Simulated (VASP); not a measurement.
# NaCl (Fm-3m) in VASP: a series of runs, part 2 of 2

VASP 6.6.1.

**4. Single point, r2SCAN+rVV10**

This run uses another cell than the first one, of 18.28 Å³/atom.

Contents of POSCAR:

```
NaCl
1.0
    0.0000000000      2.6340522873      2.6340522873
    2.6340522873      0.0000000000      2.6340522873
    2.6340522873      2.6340522873      0.0000000000
Na Cl
1 1
Direct
    0.0000000000      0.0000000000      0.0000000000
    0.5000000000      0.5000000000      0.5000000000
```

Contents of INCAR.step1:

```
PREC = Accurate
ENCUT = 550
ISMEAR = 0
SIGMA = 0.02
LREAL = False
LASPH = True
NELM = 120
NBANDS = 14
GGA = PE
ALGO = Normal
EDIFF = 1E-5
LWAVE = True
LCHARG = False
GGA_COMPAT = False
```

Contents of INCAR.step2:

```
PREC = Accurate
ENCUT = 550
EDIFF = 1E-6
ISMEAR = 0
SIGMA = 0.02
LREAL = False
LASPH = True
NELM = 120
ALGO = Normal
ISIF = 2
LWAVE = False
LCHARG = True
METAGGA = R2SCAN
LMIXTAU = True
LUSE_VDW = True
IVDW_NL = 2
BPARAM = 11.95
CPARAM = 0.0093
LELF = True
LVHAR = True
NBANDS = 14
ISTART = 1
GGA_COMPAT = False
```

Contents of KPOINTS:

```
regular mesh
0
Gamma
  12 12 12
```

Potentials or basis: VASP PAW PBE potentials, release 64 (Na_pv, Cl).

Started as:

```sh
> cat potpaw_PBE.64/Na_pv/POTCAR potpaw_PBE.64/Cl/POTCAR > POTCAR
> cp INCAR.step1 INCAR
> mpirun -np 1 vasp_std > vasp.out
> cp INCAR.step2 INCAR
> mpirun -np 1 vasp_std > vasp.out
```

OUTCAR:

```text
PREC = Accurate
   ENCUT = 550
   EDIFF = 1E-6
   ISMEAR = 0
   LREAL = False
   LASPH = True
   NELM = 120
   ISIF = 2
   METAGGA = R2SCAN
   IVDW_NL = 2
   BPARAM = 11.95
   ISTART = 1

 ion  position               nearest neighbor table
   1  0.000  0.000  0.000-   2 2.63   2 2.63   2 2.63   2 2.63   2 2.63   2 2.63
   2  0.500  0.500  0.500-   1 2.63   1 2.63   1 2.63   1 2.63   1 2.63   1 2.63

  LATTYP: Found a face centered cubic cell.
 ALAT       =     5.2681045746

  Lattice vectors:

 A1 = (   0.0000000000,   2.6340522873,   2.6340522873)
 A2 = (   2.6340522873,   0.0000000000,   2.6340522873)
 A3 = (   2.6340522873,   2.6340522873,   0.0000000000)

Analysis of symmetry for initial positions (statically):
=====================================================================
 Subroutine PRICEL returns:
 Original cell was already a primitive cell.

 Routine SETGRP: Setting up the symmetry group for a
 face centered cubic supercell.

 Subroutine GETGRP returns: Found 48 space group operations
 (whereof 48 operations were pure point group operations)
[... 177 lines left out ...]
      3     -20.9929      2.00000
      4     -13.6037      2.00000
      5       0.1973      2.00000
      6       0.1973      2.00000
      7       0.1973      2.00000
      8       7.0324      0.00000
      9      12.0320      0.00000
     10      12.0320      0.00000
     11      12.0320      0.00000
     12      14.5930      0.00000
     13      14.5930      0.00000
     14      16.5592      0.00000
[... 377 lines left out ...]
      1     -21.0582      2.00000
      2     -21.0068      2.00000
      3     -20.9988      2.00000
      4     -12.9550      2.00000
      5      -2.2255      2.00000
      6      -0.7217      2.00000
      7      -0.3102      2.00000
      8       9.2338      0.00000
      9      11.5655      0.00000
     10      12.7315      0.00000
     11      13.0396      0.00000
     12      16.8554      0.00000
     13      17.5440      0.00000
     14      19.4523      0.00000

 [... further k-points ...]

------------------------ aborting loop because EDIFF is reached ----------------------------------------

  FORCE on cell =-STRESS in cart. coord.  units (eV):
  Direction    XX          YY          ZZ          XY          YZ          ZX
  --------------------------------------------------------------------------------------
  -------------------------------------------------------------------------------------
  Total        1.5663669      1.5663669      1.5663669      0.0000000      0.0000000      0.0000000
  in kB       68.6595438     68.6595438     68.6595438      0.0000000      0.0000000      0.0000000
  external PRESSURE =      68.6595438 kB  Pullay stress =       0.0000000 kB

 VOLUME and BASIS-vectors are now :
 -----------------------------------------------------------------------------
  energy-cutoff  :      550.00
  volume of cell :       36.55
      direct lattice vectors                 reciprocal lattice vectors
     0.000000000  2.634052287  2.634052287    -0.189821593  0.189821593  0.189821593
     2.634052287  0.000000000  2.634052287     0.189821593 -0.189821593  0.189821593
     2.634052287  2.634052287  0.000000000     0.189821593  0.189821593 -0.189821593

 POSITION                                       TOTAL-FORCE (eV/Angst)
 -----------------------------------------------------------------------------------
      0.00000      0.00000      0.00000        -0.000000     -0.000000      0.000000
      2.63405      2.63405      2.63405         0.000000      0.000000     -0.000000
 -----------------------------------------------------------------------------------
    total drift:                                0.000000      0.000000      0.000000

  FREE ENERGIE OF THE ION-ELECTRON SYSTEM (eV)
  ---------------------------------------------------
  free  energy   TOTEN  =       -13.2082525484 eV

  energy  without entropy=      -13.2082525484  energy(sigma->0) =      -13.20825255
```

OSZICAR.step1:

```text
N       E                     dE             d eps       ncg     rms          rms(c)
DAV:   1     0.106575569493E+03    0.10658E+03   -0.73446E+03  2022   0.111E+03
DAV:   2     0.108767281087E+01   -0.10549E+03   -0.97381E+02  2204   0.298E+02
DAV:   3    -0.660937641909E+01   -0.76970E+01   -0.76518E+01  2634   0.737E+01
DAV:   4    -0.672283301064E+01   -0.11346E+00   -0.11341E+00  2250   0.943E+00
DAV:   5    -0.672507137883E+01   -0.22384E-02   -0.22382E-02  2728   0.136E+00    0.232E+00
DAV:   6    -0.655497155213E+01    0.17010E+00   -0.25233E-01  2554   0.343E+00    0.175E+00
DAV:   7    -0.654155996923E+01    0.13412E-01   -0.80442E-02  2798   0.188E+00    0.118E+00
DAV:   8    -0.654563869513E+01   -0.40787E-02   -0.78939E-03  2196   0.859E-01    0.309E-01
DAV:   9    -0.654552601864E+01    0.11268E-03   -0.19977E-04  2604   0.131E-01    0.129E-01
DAV:  10    -0.654558117897E+01   -0.55160E-04   -0.12052E-04  2316   0.121E-01    0.166E-02
DAV:  11    -0.654558174400E+01   -0.56502E-06   -0.76902E-06  2572   0.322E-02
   1 F= -.65455817E+01 E0= -.65455817E+01  d E =-.248655E-17
```

Wall time 4.5 min (1 thread of Intel Xeon (Emerald Rapids), shared host); peak memory 0.28 GiB.

Results:

| Quantity | Value |
| --- | --- |
| Free energy | -13.2083 eV |
| Pressure | 6.9 GPa |
| Band gap on the k mesh | 6.84 eV |

Caveat: the cell stands under pressure; the PAW data sets were made with another functional, which shifts forces and pressure a little.

**5. Relaxation of cell and atoms, r2SCAN+rVV10, target pressure 30 GPa, at which the enthalpy is minimised**

This run uses another cell than the first one, of 14.48 Å³/atom.

Contents of POSCAR:

```
NaCl
1.0
    0.0000000000      2.4371609134      2.4371609134
    2.4371609134      0.0000000000      2.4371609134
    2.4371609134      2.4371609134      0.0000000000
Na Cl
1 1
Direct
    0.0000000000      0.0000000000      0.0000000000
    0.5000000000      0.5000000000      0.5000000000
```

Contents of INCAR.step1:

```
SYSTEM = NaCl
  PREC = Accurate
  ENCUT = 550
  ISMEAR = 0
  SIGMA = 0.02
  LREAL = .FALSE.
  LASPH = .TRUE.
  NELM = 120
  GGA = PE
  ALGO = Normal
  EDIFF = 1E-5
  LWAVE = .TRUE.
  LCHARG = .FALSE.
  GGA_COMPAT = .FALSE.
  IBRION = 2
  ISIF = 3
  EDIFFG = -0.005
  NELMIN = 4
  NSW = 100
```

Contents of INCAR.step2:

```
SYSTEM = NaCl
  PREC = Accurate
  ENCUT = 550
  EDIFF = 1E-7
  ISMEAR = 0
  SIGMA = 0.02
  LREAL = .FALSE.
  LASPH = .TRUE.
  NELM = 120
  ALGO = Normal
  ISIF = 3
  LWAVE = .FALSE.
  LCHARG = .FALSE.
  METAGGA = R2SCAN
  LMIXTAU = .TRUE.
  LUSE_VDW = .TRUE.
  IVDW_NL = 2
  BPARAM = 11.95
  CPARAM = 0.0093
  IBRION = 2
  NSW = 100
  EDIFFG = -0.002
  PSTRESS = 300.0
  ISTART = 1
  GGA_COMPAT = .FALSE.
  NELMIN = 4
```

Contents of KPOINTS:

```
Automatic mesh
0
G
  8 8 8
  0 0 0
```

Started as:

```sh
> cat potpaw_PBE.64/Na_pv/POTCAR potpaw_PBE.64/Cl/POTCAR > POTCAR
> cp INCAR.step1 INCAR
> mpirun -np 1 vasp_std > vasp.out
> cp INCAR.step2 INCAR
> mpirun -np 1 vasp_std > vasp.out
```

Wall time 6.4 min (1 thread of Intel Xeon (Emerald Rapids), shared host); peak memory 0.26 GiB.

The run converged. Its results:

```
Free energy                                                : -12.4323 eV
Relaxed volume                                             : 14.45 Å³/atom
Relaxed cell                                               : a = 3.445 Å, b = 3.445 Å, c = 3.445 Å, α = 60.00°, β = 60.00°, γ = 60.00°
Space group after relaxing (to 0.1 Å)                      : Fm-3m (No. 225)
Energy change on relaxing (the run minimises the enthalpy) : +4.6 meV/atom
Ionic steps                                                : 4
Pressure after relaxing                                    : 30.0 GPa
Band gap on the k mesh                                     : 7.63 eV (least direct gap 8.41 eV)
```

Step by step:
```
step  energy change (eV)  largest force (eV/Å)  pressure (GPa)  volume (Å³)
   1              0.0000                0.0000           29.75        28.95
   2              0.0177                0.0000           30.23        28.86
   3              0.0135                0.0000           30.12        28.88
   4              0.0092                0.0000           30.00        28.90
```

Final structure:
```
Na Cl
1.0
     0.00000    2.43577    2.43577
     2.43577    0.00000    2.43577
     2.43577    2.43577    0.00000
Na Cl
1 1
Direct
  0.00000 0.00000 0.00000
  0.50000 0.50000 0.50000
```

Levels at points of the mesh, in eV from the valence-band top:
```tsv
k point	band 4	band 5	band 6	band 7	band 8	band 9	band 10	band 11
(0.00, 0.00, 0.00)	-14.78	0.00	0.00	0.00	8.41	11.74	11.74	11.74
(0.50, 0.00, 0.00)	-13.60	-3.75	-0.70	-0.70	8.53	12.60	12.60	15.67
(0.50, 0.50, 0.00)	-13.61	-3.23	-1.19	-1.19	7.63	9.62	16.07	17.47
```

Caveat: the cell is relaxed towards a set pressure, so the run minimises the enthalpy, not the energy; the PAW data sets were made with another functional, which shifts forces and pressure a little. A k mesh can miss the band edges.

**6. Single point, r2SCAN+rVV10**

This run uses another cell than the first one, of 12.38 Å³/atom.

Contents of POSCAR:

```
NaCl
1.0
    0.0000000000      2.3135166534      2.3135166534
    2.3135166534      0.0000000000      2.3135166534
    2.3135166534      2.3135166534      0.0000000000
Na Cl
1 1
Direct
    0.0000000000      0.0000000000      0.0000000000
    0.5000000000      0.5000000000      0.5000000000
```

Contents of INCAR.step1:

```
SYSTEM = NaCl
  ALGO = Normal
  EDIFF = 1E-5
  ENCUT = 550
  GGA = PE
  GGA_COMPAT = .FALSE.
  ISMEAR = 0
  LASPH = .TRUE.
  LCHARG = .FALSE.
  LREAL = .FALSE.
  LWAVE = .TRUE.
  NBANDS = 14
  NELM = 120
  PREC = Accurate
  SIGMA = 0.02
```

Contents of INCAR.step2:

```
SYSTEM = NaCl
  ALGO = Normal
  BPARAM = 11.95
  CPARAM = 0.0093
  EDIFF = 1E-6
  ENCUT = 550
  GGA_COMPAT = .FALSE.
  ISIF = 2
  ISMEAR = 0
  ISTART = 1
  IVDW_NL = 2
  LASPH = .TRUE.
  LCHARG = .FALSE.
  LMIXTAU = .TRUE.
  LREAL = .FALSE.
  LUSE_VDW = .TRUE.
  LWAVE = .FALSE.
  METAGGA = R2SCAN
  NBANDS = 14
  NELM = 120
  PREC = Accurate
  SIGMA = 0.02
```

Contents of KPOINTS:

```
k-points
0
G
  12 12 12
  0 0 0
```

Potentials or basis: VASP PAW PBE potentials, release 64 (Na_pv, Cl).

Started as:

```sh
> cat potpaw_PBE.64/Na_pv/POTCAR potpaw_PBE.64/Cl/POTCAR > POTCAR
> cp INCAR.step1 INCAR
> mpirun -np 1 vasp_std > vasp.out
> cp INCAR.step2 INCAR
> mpirun -np 1 vasp_std > vasp.out
```

Run time: 3.6 min. Hardware: 1 thread of Intel Xeon 8481C, shared host; peak memory 0.27 GiB.

It converged, with:

```yaml
Free_energy: -11.3139 eV
Pressure: 59.8 GPa
Band_gap_on_the_k_mesh: 6.97 eV (least direct gap 8.44 eV)
```

Levels at points of the mesh, in eV from the valence-band top:
| k point | band 5 | band 6 | band 7 | band 8 | band 9 | band 10 |
| --- | --- | --- | --- | --- | --- | --- |
| (0.00, 0.00, 0.00) | 0.00 | 0.00 | 0.00 | 9.75 | 11.51 | 11.51 |
| (0.50, 0.00, 0.00) | -4.66 | -0.95 | -0.95 | 8.63 | 12.79 | 12.79 |
| (0.50, 0.50, 0.00) | -3.96 | -1.47 | -1.47 | 6.97 | 10.00 | 17.76 |

Caveat: the cell stands under pressure; the PAW data sets were made with another functional, which shifts forces and pressure a little.

**7. Summary**

```tsv
task	cell	k mesh	gap on the mesh (eV)	pressure (GPa)
single point	a = 3.936 Å, angles 60.0°, 2 atoms	12 × 12 × 12	6.00	-0.1
single point	a = 3.447 Å, angles 60.0°, 2 atoms	12 × 12 × 12	7.64	29.7
single point	a = 3.725 Å, angles 60.0°, 2 atoms	12 × 12 × 12	6.84	6.9
relaxation of cell and atoms	relaxed to 30 GPa from a = 3.447 Å, angles 60.0°, 2 atoms	8 × 8 × 8	7.63	30.0
single point	a = 3.272 Å, angles 60.0°, 2 atoms	12 × 12 × 12	6.97	59.8
```

Alike in all rows: level r2SCAN+rVV10; potentials or basis VASP PAW PBE potentials, release 64 (Na_pv, Cl); no spin polarisation; cutoff (eV) 550; smearing gaussian 0.02 eV.

Caveats: the PAW data sets were made with another functional, which shifts forces and pressure a little; the cell stands under pressure (at least some runs); the cell is relaxed towards a set pressure, so the run minimises the enthalpy, not the energy (at least some runs).

Total energies depend on the potentials used, so only differences within one code and one set of settings carry meaning.
